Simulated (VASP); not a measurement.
The system is MoS2, a slab with vacuum.

```
Mo S
1.0
     3.18454    0.00000    0.00000
    -1.59227    2.75789    0.00000
     0.00000    0.00000   21.67053
Mo S
2 4
Direct
  0.66667 0.33333 0.14884
  0.33333 0.66667 0.85116
  0.33333 0.66667 0.22037
  0.66667 0.33333 0.92275
  0.33333 0.66667 0.07725
  0.66667 0.33333 0.77963
```

Base run:

- Program: VASP 6.6.1
- Functional: LDA
- Potentials or basis: VASP PAW LDA potentials, release 64 (Mo_sv, S)
- Cutoff: 500 eV
- k mesh: 6 × 6 × 1
- Occupations: methfessel-paxton, width 0.1 eV
- Spin: no spin polarisation

Its results: band gap on the k mesh 1.24 eV (least direct gap 1.64 eV); largest force 0.358 eV/Å.

Question: The run is repeated on the same cell with these changes: k mesh from 6 × 6 × 1 to 4 × 4 × 1. What comes out?

Answer: Band gap on the k mesh 1.65 eV (least direct gap 2.38 eV); largest force 0.391 eV/Å.

Caveats: some runs use coarse meshes; there is no dipole correction, which matters where the two faces differ.

A k mesh can miss the band edges.

Of two timed runs behind this (LDA single point; inputs of 6 atoms), the shorter needed 27 s of wall time and the longer 43 s, on one MPI rank of Intel Xeon 8481C. Launch command: `mpirun -np 1 vasp_std > vasp.out`. The hosts were shared, so the times are rough.
